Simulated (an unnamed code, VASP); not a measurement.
**TiTe2: VASP beside the unnamed code**

```
CELL_PARAMETERS angstrom
3.96585 0.00000 0.00000
-1.98293 3.43453 0.00000
0.00000 0.00000 6.49800
ATOMIC_POSITIONS crystal
Ti 0.00000 0.00000 0.00000
Te 0.66667 0.33333 0.26280
Te 0.33333 0.66667 0.73720
```

Change from the starting cell: strain +0.050 along x and y, +0.000 along z, atoms carried along.

Alike in both runs: task single point; functional PBE; k mesh 12 × 12 × 8; occupations gaussian, width 0.15 eV; no spin polarisation.

```csv
,VASP,unnamed code
version,VASP 6.6.1,unnamed code
potentials or method,"VASP PAW PBE potentials, release 64 (Ti_sv, Te)","scalar-relativistic, plane waves, PAW"
plane-wave cutoff (eV),520,420
valence electrons in the cell,24,44
```

```csv
,VASP,unnamed code,unnamed code less VASP
gap on the k mesh at the Fermi level (eV),none,none,-
pressure (GPa),-4.1,-4.1,0.00
"traceless stress, the component that is largest in VASP (GPa)",1.47,1.47,-0.003
rms of the force components (eV/Å),0.249,0.253,+0.0047
```

Atom by atom the forces differ by 0.005 eV/Å (rms over components). A gap of «none» marks a metal or a gap that the smearing closes. VASP's potentials hold 24 valence electrons a cell and the unnamed code's 44, so a difference there can come from the potentials and not from the codes.

Spin-orbit coupling is off throughout.

Cost of the runs:

- unnamed code: 12 s of wall time on 1 thread of an Arm Neoverse V2, started by `dft run input.yaml --threads 1 --pin off --max-ram 2560MiB --backend cpu --events-out ev --progress --plain --runs-dir out`.

Each time is that of a single run on a host shared with other jobs, which can slow it. A time includes anything else that the run computed. The unnamed code was a development build. These times show the scale of the cost.
